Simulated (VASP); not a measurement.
Input of a VASP 6.6.1 run:

Contents of POSCAR:

```
K
1.0
   -2.6699464796      2.6699464796      2.6699464796
    2.6699464796     -2.6699464796      2.6699464796
    2.6699464796      2.6699464796     -2.6699464796
K
1
Direct
    0.0000000000      0.0000000000      0.0000000000
```

The input INCAR.step1:

```
PREC = Accurate
ENCUT = 550
ISMEAR = -1
SIGMA = 0.1
LREAL = F
LASPH = T
NELM = 120
NBANDS = 10
GGA = PE
ALGO = Normal
EDIFF = 1E-5
LWAVE = T
LCHARG = F
GGA_COMPAT = F
```

File INCAR.step2:

```
PREC = Accurate
ENCUT = 550
EDIFF = 1E-6
ISMEAR = -1
SIGMA = 0.1
LREAL = F
LASPH = T
NELM = 120
ALGO = Normal
ISIF = 2
LWAVE = F
LCHARG = F
METAGGA = R2SCAN
LMIXTAU = T
NBANDS = 10
ISTART = 1
GGA_COMPAT = F
```

Contents of KPOINTS:

```
Automatic mesh
0
Gamma
  4 4 4
```

Potentials or basis: VASP PAW PBE potentials, release 64 (K_sv).

Command:

```bash
$ cat potpaw_PBE.64/K_sv/POTCAR > POTCAR
$ cp INCAR.step1 INCAR
$ mpirun -np 1 vasp_std > vasp.out
$ cp INCAR.step2 INCAR
$ mpirun -np 1 vasp_std > vasp.out
```

Problem. Predict the pressure.

Solution. 0.1 GPa.

Problem. Estimate the band gap on the k mesh.

Solution. Zero (an odd number of electrons rules out a gap without spin polarisation).

Caveat: the k points lie up to 0.42 Å⁻¹ apart, too coarse for converged energies and pressures of a metal; the PAW data sets were made with another functional, which shifts forces and pressure a little.

Time and hardware: the r2SCAN single point behind this needed 62 s (wall time) on one MPI rank of Intel Xeon 8481C. The host was shared with other jobs.
